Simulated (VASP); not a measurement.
Runs of VASP 6.6.1 on InP. The structure is that of space group F-43m (No. 216), or close to it. The cells are those of the table. 

```csv
level,spin,cell,gap on the mesh (eV),pressure (GPa),largest force (eV/Å)
PBE,off,"a = 4.174 Å, angles 61.4°, 2 atoms",0.32,-0.2,(c)
PBE,off,"a = 4.173 Å, angles 62.1°, 2 atoms",0.24,(a),(b)
PBE,off,"a = 4.176 Å, angles 60.7°, 2 atoms",0.44,0.7,-
r2SCAN,"non-collinear, zero start, SOC","a = 4.183 Å, angles 58.6°, 2 atoms",-,1.8,-
PBE,off,"a = 4.179 Å, angles 59.3°, 2 atoms",(d),2.6,-
```

Alike in all rows: task single point; potentials or basis VASP PAW PBE potentials, release 64 (In_d, P); k mesh 8 × 8 × 8; cutoff (eV) 520; smearing fermi-dirac 0.02 eV.

Estimate the missing entries.

(a) -1.0; (b) 0.02; (c) 0.01; (d) 0.62.

Caveats: spin-orbit coupling is left out, which moves the levels of the heavy elements (some runs); the PAW data sets were made with another functional, which shifts forces and pressure a little (some runs).

A k mesh can miss the band edges, and rows without SOC leave out spin-orbit coupling on In.

Wall-clock times with 2 atoms in the input: PBE single point (4 runs), 46 to 60 s each on one MPI rank of Intel Xeon 8259CL; r2SCAN single point with spin-orbit coupling, 19 min on one MPI rank of AMD EPYC 9R45 (Zen 5). This isn't a like-for-like benchmark. The hosts were shared with other jobs.
